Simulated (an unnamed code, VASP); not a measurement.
Os in VASP and in the unnamed code

```xyz
2
Lattice="2.7341 -0.0273 -0.0273 -1.3907 2.3815 -0.0100 -0.0432 -0.0432 4.3197" Properties=species:S:1:pos:R:3 pbc="T T T"
Os   -0.0266    1.5677    1.0641
Os    1.3268    0.7432    3.2182
```

Change from the starting cell: equal xy, yz and zx shear strains of -2 %, crystal datasets.

Alike in both runs: task electric field gradients; functional PBEsol; k mesh 17 × 17 × 10; occupations fermi-dirac, width 0.08 eV; no spin polarisation.

```csv
,VASP,unnamed code
version,VASP 6.6.1,unnamed code
potentials or method,"VASP PAW PBE potentials, release 64 (Os), cutoff 520 eV","all-electron PAW with datasets made for the crystal, scalar-relativistic"
```

|  | VASP | unnamed code | unnamed code less VASP |
| --- | --- | --- | --- |
| pressure (GPa) | -1.8 | -2.2 | -0.41 |
| traceless stress, the component that is largest in VASP (GPa) | 5.67 | 5.69 | +0.023 |
| rms of the force components (eV/Å) | 0.038 | 0.039 | +0.0006 |
| size of Vzz on the site where it differs most (V/Å²) | 91.2 | 71.8 | -19.36 |

VASP's potentials were made for PBE, not for PBEsol. Atom by atom the forces differ by 0.001 eV/Å (rms over components). The unnamed code ran all-electron here, and VASP with PAW potentials.

Neither program's run includes spin-orbit coupling.

Cost of the runs:

- unnamed code: 150 s of wall time on 1 thread of an Arm Neoverse V2, started by `dft run input.yaml --threads 1 --pin off --max-ram 3072MiB --backend cpu --events-out ev --progress --plain --runs-dir out`.

Each run was timed once on a shared host, so it is rough. A run may also have computed things that aren't shown. The unnamed code was a development build.
